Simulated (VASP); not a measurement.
# Tl in VASP: further runs

Tl is run at these levels: PBE; tasks: single point.

Program: VASP 6.6.1. These are calculated values, not measurements. Logs are shortened: lines on timing, memory, paths and dates and some standing lists are left out, and cuts for length are marked.

### 1 The cell of the first run

The structure is cubic, space group Im-3m (No. 229). The conventional cell has a = 3.975 Å, b = 3.975 Å, c = 3.975 Å, α = 90.00°, β = 90.00°, γ = 90.00°. Within 4.5 Å of Tl (site symmetry m-3m) lie 14 Tl at 3.44 to 3.97 Å.

This isn't the form of Tl at room conditions, which is hcp.

### 2 Single point, PBE

INCAR

```
PREC = Accurate
ENCUT = 520
EDIFF = 1E-6
ISMEAR = -1
SIGMA = 0.05
LREAL = F
LASPH = T
NELM = 60
ALGO = Normal
ISIF = 2
LWAVE = F
LCHARG = F
GGA = PE
NBANDS = 12
```

KPOINTS

```
Automatic mesh
0
Gamma
  12 12 12
```

POSCAR

```
Tl
1.0
   -1.9873714837      1.9873714837      1.9873714837
    1.9873714837     -1.9873714837      1.9873714837
    1.9873714837      1.9873714837     -1.9873714837
Tl
1
Direct
    0.0000000000      0.0000000000      0.0000000000
```

Potentials or basis: VASP PAW PBE potentials, release 64 (Tl_d).

On the command line:

```sh
$ cat potpaw_PBE.64/Tl_d/POTCAR > POTCAR
$ mpirun -np 1 vasp_std > vasp.out
```

OUTCAR:

```text
PREC = Accurate
   ENCUT = 520
   EDIFF = 1E-6
   ISMEAR = -1
   LREAL = F
   LASPH = T
   NELM = 60
   ISIF = 2
   GGA = PE

 ion  position               nearest neighbor table
   1  0.000  0.000  0.000-

  LATTYP: Found a body centered cubic cell.
 ALAT       =     3.9747429674

  Lattice vectors:

 A1 = (  -1.9873714837,   1.9873714837,   1.9873714837)
 A2 = (   1.9873714837,  -1.9873714837,   1.9873714837)
 A3 = (   1.9873714837,   1.9873714837,  -1.9873714837)

Analysis of symmetry for initial positions (statically):
=====================================================================
 Subroutine PRICEL returns:
 Original cell was already a primitive cell.

 Routine SETGRP: Setting up the symmetry group for a
 body centered cubic supercell.

 Subroutine GETGRP returns: Found 48 space group operations
 (whereof 48 operations were pure point group operations)
 out of a pool of 48 trial point group operations.

The static configuration has the point symmetry O_h .

Analysis of symmetry for dynamics (positions and initial velocities):
=====================================================================
 Subroutine PRICEL returns:
 Original cell was already a primitive cell.

 Routine SETGRP: Setting up the symmetry group for a
 body centered cubic supercell.

 Subroutine GETGRP returns: Found 48 space group operations
 (whereof 48 operations were pure point group operations)
 out of a pool of 48 trial point group operations.

The dynamic configuration has the point symmetry O_h .

 Subroutine INISYM returns: Found 48 space group operations
 (whereof 48 operations are pure point group operations),
 and found     1 'primitive' translations

----------------------------------------------------------------------------------------

                                     Primitive cell

  volume of cell :      31.3977

  direct lattice vectors                    reciprocal lattice vectors
    -1.987371484  1.987371484  1.987371484     0.000000000  0.251588595  0.251588595
     1.987371484 -1.987371484  1.987371484     0.251588595  0.000000000  0.251588595
     1.987371484  1.987371484 -1.987371484     0.251588595  0.251588595  0.000000000

  length of vectors
     3.442228383  3.442228383  3.442228383     0.355800004  0.355800004  0.355800004

  position of ions in fractional coordinates (direct lattice)
     0.000000000  0.000000000  0.000000000

  ion indices of the primitive-cell ions
   primitive index   ion index
                 1           1

----------------------------------------------------------------------------------------

 KPOINTS: Automatic mesh

Automatic generation of k-mesh.
 Grid dimensions read from file:
 generate k-points for:   12   12   12

 Generating k-lattice:

  Cartesian coordinates                     Fractional coordinates (reciprocal lattice)
     0.000000000  0.020965716  0.020965716     0.083333333  0.000000000  0.000000000
     0.020965716  0.000000000  0.020965716     0.000000000  0.083333333  0.000000000
     0.020965716  0.020965716  0.000000000     0.000000000  0.000000000  0.083333333

  Length of vectors
     0.029650000  0.029650000  0.029650000

  Shift w.r.t. Gamma in fractional coordinates (k-lattice)
     0.000000000  0.000000000  0.000000000

 Subroutine IBZKPT returns following result:
 ===========================================

 Found     72 irreducible k-points:

 Following reciprocal coordinates:
            Coordinates               Weight
  0.000000  0.000000  0.000000      1.000000
  0.083333  0.000000  0.000000     12.000000
  0.166667  0.000000  0.000000     12.000000
  0.250000  0.000000  0.000000     12.000000
  0.333333  0.000000  0.000000     12.000000
  0.416667  0.000000  0.000000     12.000000
[... 16 lines left out ...]
  0.333333  0.083333  0.083333     24.000000
  0.416667  0.083333  0.083333     12.000000
 [... further k-points ...]
   k-points           NKPTS =     72   k-points in BZ     NKDIM =     72   number of bands    NBANDS=     12
   number of dos      NEDOS =    301   number of ions     NIONS =      1
   total plane-waves  NPLWV =  21952
   dimension x,y,z NGX =    28 NGY =   28 NGZ =   28
   dimension x,y,z NGXF=    56 NGYF=   56 NGZF=   56
   ions per type =               1
   NGX,Y,Z   is equivalent  to a cutoff of  13.52, 13.52, 13.52 a.u.
   NGXF,Y,Z  is equivalent  to a cutoff of  27.05, 27.05, 27.05 a.u.
 SYSTEM =  unknown system
   PREC   = accura    normal or accurate (medium, high low for compatibility)
   ISTART =      0    job   : 0-new  1-cont  2-samecut
   ICHARG =      2    charge: 1-file 2-atom 10-const
   ISPIN  =      1    spin polarized calculation?
   LNONCOLLINEAR =      F non collinear calculations
   LSORBIT =      F    spin-orbit coupling
   LASPH  =      T    aspherical Exc in radial PAW
   ENCUT  =  520.0 eV  38.22 Ry    6.18 a.u.   6.40  6.40  6.40*2*pi/ulx,y,z
   NELM   =     60;   NELMIN=  2; NELMDL= -5     # of ELM steps
   EDIFF  = 0.1E-05   stopping-criterion for ELM
   LREAL  =      F    real-space projection
   EDIFFG = 0.1E-04   stopping-criterion for IOM
   NSW    =      0    number of steps for IOM
   IBRION =     -1    ionic relax: 0-MD 1-quasi-New 2-CG
   NFREE  =      0    steps in history (QN), initial steepest desc. (CG)
   ISIF   =      2    stress and relaxation
   ISYM   =      2    0-nonsym 1-usesym 2-fastsym
   POTIM  = 0.5000    time-step for ionic-motion
   TEBEG  =    0.0;   TEEND  =   0.0 temperature during run
   PSTRESS=    0.0 pullay stress
   NELECT =      13.0000    total number of electrons
   NUPDOWN=      -1.0000    fix difference up-down
   EMIN   =  10.00;   EMAX   =-10.00  energy-range for DOS
   EFERMI =   0.00;   METHOD = LEGACY
   ISMEAR =    -1;   SIGMA  =   0.05  broadening in eV -4-tet -1-fermi 0-gaus
   EFERMI_NEDOS =   21; number of points for ismear=-14 and -15
   IALGO  =     38    algorithm
   IMIX   =      4    mixing-type and parameters
     AMIX     =   0.40;   BMIX     =  1.00
     AMIX_MAG =   1.60;   BMIX_MAG =  1.00
  volume/ion in A,a.u.               =      31.40       211.88
  Fermi-wavevector in a.u.,A,eV,Ry     =   1.220179  2.305804 20.256856  1.488837
  Thomas-Fermi vector in A             =   2.355405
   LORBIT       =      0    0 simple, 1 ext, 2 COOP (PROOUT), +10 PAW based schemes
   GGA     = PE    functional components
   LHFCALC =     F    Hartree Fock is set to
   AEXX    =    0.0000 exact exchange contribution
   IVDW    =     0    specifies the selected vdW correction
   LEPSILON=     F    determine dielectric tensor
   LRPA    =     F    only Hartree local field effects (RPA)
 non-spin polarized calculation
  energy-cutoff  :      520.00
  volume of cell :       31.40
 maximum number of plane-waves:       887
 NGX is ok and might be reduce to    28
   NGX = 13   NGY = 13   NGZ = 13

 number of electron      12.9999998 magnetization

 Free energy of the ion-electron system (eV)
  ---------------------------------------------------
  ext. energy  EPLUGINS =         0.00000000
  ---------------------------------------------------
  free energy    TOTEN  =        -2.21926307 eV

  energy without entropy =       -2.21239300  energy(sigma->0) =       -2.21582804

 E-fermi :   5.6013     XC(G=0):  -9.7338

 val. band max:        5.5359545415   @ k =   0.2500   0.2500   0.0000
 cond. band min:       5.6328993334   @ k =   0.2500   0.1667   0.0833
 fundamental gap:      0.0969447919
 Fermi energy:         5.6012730952

 k-point     1 :       0.0000    0.0000    0.0000
  band No.  band energies     occupation
      1      -5.9204      2.00000
      2      -5.9204      2.00000
      3      -5.9204      2.00000
      4      -5.5766      2.00000
      5      -5.5766      2.00000
      6      -3.7995      2.00000
      7      15.5130      0.00000
      8      15.5130      0.00000
      9      15.5130      0.00000
     10      17.7503      0.00000
     11      17.7503      0.00000
     12      17.7503      0.00000

 k-point     2 :       0.0833    0.0000    0.0000
  band No.  band energies     occupation
      1      -5.9300      2.00000
      2      -5.9126      2.00000
      3      -5.8848      2.00000
      4      -5.5870      2.00000
      5      -5.5768      2.00000
      6      -3.6551      2.00000
      7      14.0428      0.00000
      8      15.0069      0.00000
      9      15.2442      0.00000
     10      17.1115      0.00000
     11      17.5622      0.00000
     12      17.6795      0.00000

 k-point     3 :       0.1667    0.0000    0.0000
  band No.  band energies     occupation
      1      -5.9562      2.00000
      2      -5.9025      2.00000
      3      -5.7860      2.00000
      4      -5.6106      2.00000
      5      -5.5773      2.00000
      6      -3.2145      2.00000
      7      11.4418      0.00000
      8      13.9328      0.00000
      9      14.5337      0.00000
     10      16.3257      0.00000
     11      17.1806      0.00000
     12      17.9245      0.00000

 k-point     4 :       0.2500    0.0000    0.0000
  band No.  band energies     occupation
      1      -5.9918      2.00000
      2      -5.9161      2.00000
      3      -5.6467      2.00000
      4      -5.6253      2.00000
      5      -5.5777      2.00000
      6      -2.4720      2.00000
      7       8.8204      0.00000
      8      12.8119      0.00000
      9      13.7240      0.00000
     10      15.7291      0.00000
     11      16.8147      0.00000
     12      18.6106      0.00000

 k-point     5 :       0.3333    0.0000    0.0000
  band No.  band energies     occupation
      1      -6.0271      2.00000
      2      -5.9576      2.00000
      3      -5.6188      2.00000
      4      -5.5776      2.00000
      5      -5.5020      2.00000
      6      -1.4469      2.00000
      7       6.4062      0.00000
      8      11.8887      0.00000
      9      13.0568      0.00000
     10      15.3321      0.00000
     11      16.5393      0.00000
     12      19.5901      0.00000
[... 228 lines left out ...]
      1      -5.9766      2.00000
      2      -5.9316      2.00000
      3      -5.6369      2.00000
      4      -5.6073      2.00000
      5      -5.5862      2.00000
      6      -2.1721      2.00000
      7       8.5805      0.00000
      8      11.3014      0.00000
      9      12.0591      0.00000
     10      18.0814      0.00000
     11      18.6227      0.00000
     12      18.9990      0.00000

 k-point    22 :       0.2500    0.0833    0.0833
  band No.  band energies     occupation
      1      -6.0083      2.00000
      2      -5.9374      2.00000
      3      -5.6126      2.00000
      4      -5.5802      2.00000
      5      -5.5345      2.00000
      6      -1.1668      2.00000
      7       6.4812      0.00000
      8      10.2142      0.00000
      9      11.4209      0.00000
     10      17.7012      0.00000
     11      18.4496      0.00000
     12      20.0226      0.00000

 k-point    23 :       0.3333    0.0833    0.0833
  band No.  band energies     occupation
      1      -6.0300      2.00000
      2      -5.9565      2.00000
      3      -5.5990      2.00000
      4      -5.5771      2.00000
      5      -5.4597      2.00000
      6      -0.0133      2.00000
      7       4.6137      2.00000
      8       9.5765      0.00000
      9      11.0252      0.00000
     10      17.4211      0.00000
     11      18.2606      0.00000
     12      21.1270      0.00000

 k-point    24 :       0.4167    0.0833    0.0833
  band No.  band energies     occupation
      1      -6.0376      2.00000
      2      -5.9662      2.00000
      3      -5.5922      2.00000
      4      -5.5762      2.00000
      5      -5.4305      2.00000
      6       0.7046      2.00000
      7       3.6506      2.00000
      8       9.3639      0.00000
      9      10.8913      0.00000
     10      17.3250      0.00000
     11      18.1910      0.00000
     12      21.7334      0.00000

 [... further k-points ...]

------------------------ aborting loop because EDIFF is reached ----------------------------------------

  FORCE on cell =-STRESS in cart. coord.  units (eV):
  Direction    XX          YY          ZZ          XY          YZ          ZX
  --------------------------------------------------------------------------------------
  -------------------------------------------------------------------------------------
  Total       -0.0154748     -0.0154748     -0.0154748      0.0000000      0.0000000     -0.0000000
  in kB       -0.7896587     -0.7896587     -0.7896587      0.0000000      0.0000000     -0.0000000
  external PRESSURE =      -0.7896587 kB  Pullay stress =       0.0000000 kB

 VOLUME and BASIS-vectors are now :
 -----------------------------------------------------------------------------
  energy-cutoff  :      520.00
  volume of cell :       31.40
      direct lattice vectors                 reciprocal lattice vectors
    -1.987371484  1.987371484  1.987371484     0.000000000  0.251588595  0.251588595
     1.987371484 -1.987371484  1.987371484     0.251588595  0.000000000  0.251588595
     1.987371484  1.987371484 -1.987371484     0.251588595  0.251588595  0.000000000

 POSITION                                       TOTAL-FORCE (eV/Angst)
 -----------------------------------------------------------------------------------
      0.00000      0.00000      0.00000         0.000000     -0.000000     -0.000000
 -----------------------------------------------------------------------------------
    total drift:                               -0.000000     -0.000000     -0.000000

  FREE ENERGIE OF THE ION-ELECTRON SYSTEM (eV)
  ---------------------------------------------------
  free  energy   TOTEN  =        -2.2192630679 eV

  energy  without entropy=       -2.2123930033  energy(sigma->0) =       -2.21582804
```

Run time: 13 s. Hardware: 1 thread of Intel Xeon Platinum 8488C (Sapphire Rapids), shared host; peak memory 0.17 GiB.

Results:

```yaml
Free_energy: -2.2193 eV
Pressure: -0.1 GPa
Band_gap_on_the_k_mesh: zero (an odd number of electrons rules out a gap without spin polarisation)
```

Levels at points of the mesh, in eV from the Fermi level:
```csv
k point,band 2,band 3,band 4,band 5,band 6,band 7,band 8,band 9,band 10,band 11
"(0.00, 0.00, 0.00)",-11.52,-11.52,-11.18,-11.18,-9.40,9.91,9.91,9.91,12.15,12.15
"(0.50, 0.00, 0.00)",-11.62,-11.20,-11.18,-10.95,-5.03,-2.34,5.48,6.88,9.44,10.72
"(0.50, 0.50, 0.50)",-11.67,-11.01,-11.01,-11.01,-2.06,1.48,1.48,1.48,6.26,6.26
```

Caveat: spin-orbit coupling is left out, which moves the levels of the heavy elements.

### 3 Single point, PBE (x and y stretched by +2 %, z held)

INCAR

```
SYSTEM = Tl
ALGO     = Normal         ! electronic algorithm
EDIFF    = 1E-7           ! SCF threshold, eV
ENCUT    = 520            ! plane-wave cutoff, eV
GGA      = PE             ! functional
ISIF     = 2              ! what is computed and relaxed
ISMEAR   = -1             ! smearing method
LASPH    = .True.         ! aspherical terms in the spheres
LCHARG   = .True.         ! write CHGCAR
LELF     = .True.         ! ELF
LREAL    = .False.        ! projectors in reciprocal space
LVHAR    = .True.       
LWAVE    = .False.        ! write WAVECAR
NBANDS   = 12             ! bands
NELM     = 80             ! most SCF steps
PREC     = Accurate       ! precision mode
SIGMA    = 0.05           ! smearing width, eV
```

KPOINTS

```
k-points
0
Gamma
  12 12 12
  0 0 0
```

POSCAR

```
Tl
1.0
   -2.0271189134      2.0271189134      1.9873714837
    2.0271189134     -2.0271189134      1.9873714837
    2.0271189134      2.0271189134     -1.9873714837
Tl
1
Direct
    0.0000000000      0.0000000000      0.0000000000
```

Potentials or basis: VASP PAW PBE potentials, release 64 (Tl_d).

On the command line:

```sh
$ cat potpaw_PBE.64/Tl_d/POTCAR > POTCAR
$ mpirun -np 1 vasp_std > vasp.out
```

Wall time 26 s (1 thread of Intel Xeon Platinum 8488C (Sapphire Rapids), shared host); peak memory 0.2 GiB.

The run converged. Its results:

| Property | Result |
| --- | --- |
| Free energy | -2.2159 eV |
| Pressure | -1.0 GPa |
| Band gap on the k mesh | zero (an odd number of electrons rules out a gap without spin polarisation) |

Stress tensor (GPa, compression positive):
```
-0.91  0.00  0.00
 0.00 -0.91  0.00
 0.00  0.00 -1.18
```

Levels at points of the mesh, in eV from the Fermi level:
| k point | band 4 | band 5 | band 6 | band 7 | band 8 | band 9 |
| --- | --- | --- | --- | --- | --- | --- |
| (0.00, 0.00, 0.00) | -11.18 | -11.16 | -9.17 | 9.47 | 9.47 | 9.62 |
| (0.50, 0.00, 0.00) | -11.16 | -10.97 | -5.02 | -2.18 | 5.24 | 6.64 |
| (0.50, 0.50, 0.00) | -11.18 | -10.97 | -5.12 | -2.23 | 5.48 | 6.94 |
| (0.50, 0.50, 0.50) | -11.02 | -11.01 | -2.27 | 1.37 | 1.37 | 1.71 |

Caveat: the cell differs from its parent crystal (x and y stretched by +2 %, z held); spin-orbit coupling is left out, which moves the levels of the heavy elements.
